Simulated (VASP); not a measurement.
Write the native input for VASP 6.6.1 that does the following.

```yaml
Task: single point
Functional: PBE
Potentials_or_basis: VASP PAW PBE potentials, release 64 (La, Lu, F)
Cutoff: 520 eV
k_mesh: 6 × 6 × 4
Occupations: gaussian, width 0.1 eV
Spin: no spin polarisation
Dipole_correction: no
Further_INCAR_settings: ALGO = Normal; EDIFF = 1e-06; NBANDS = 33
```

The structure of LaLuF2 lies in POSCAR:

```
LaLuF2
1.0
    3.1825330500     -1.6653481600      0.0000000000
    3.1825330500      1.6653481600      0.0000000000
   -1.5057914000      0.0000000000      7.1261198900
La Lu F
1 1 2
Direct
    0.5000000000      0.5000000000      0.5000000000
    0.0000000000      0.0000000000      0.0000000000
    0.1009910600      0.1009910600      0.3356169500
    0.8990089400      0.8990089400      0.6643830500
```

The cell was generated, and may not be a known phase.

The input as run:

INCAR

```
PREC = Accurate
ENCUT = 520
EDIFF = 1E-6
ISMEAR = 0
SIGMA = 0.1
LREAL = F
LASPH = T
NELM = 60
ALGO = Normal
ISIF = 2
LWAVE = F
LCHARG = T
GGA = PE
LELF = T
LVHAR = T
NBANDS = 33
```

KPOINTS

```
regular mesh
0
Gamma
  6 6 4
```

Potentials or basis: VASP PAW PBE potentials, release 64 (La, Lu, F).

Run with:

```sh
$ cat potpaw_PBE.64/La/POTCAR potpaw_PBE.64/Lu/POTCAR potpaw_PBE.64/F/POTCAR > POTCAR
$ mpirun -np 1 vasp_std > vasp.out
```

It gave:

```
Pressure               : 20.2 GPa
Largest force          : 2.828 eV/Å
Band gap on the k mesh : zero (bands 25 and 26 overlap by 0.78 eV)
```

Caveat: the stress differs along the axes, from 10 to 36 GPa; spin-orbit coupling is left out, which moves the levels of the heavy elements; forces of over 1 eV/Å act on the atoms, so gaps and moduli don't describe the material at rest.

It took 2.9 min on 1 thread of AMD EPYC 7R13 Processor (Zen 3), with other jobs on the host, peak memory 0.26 GiB.
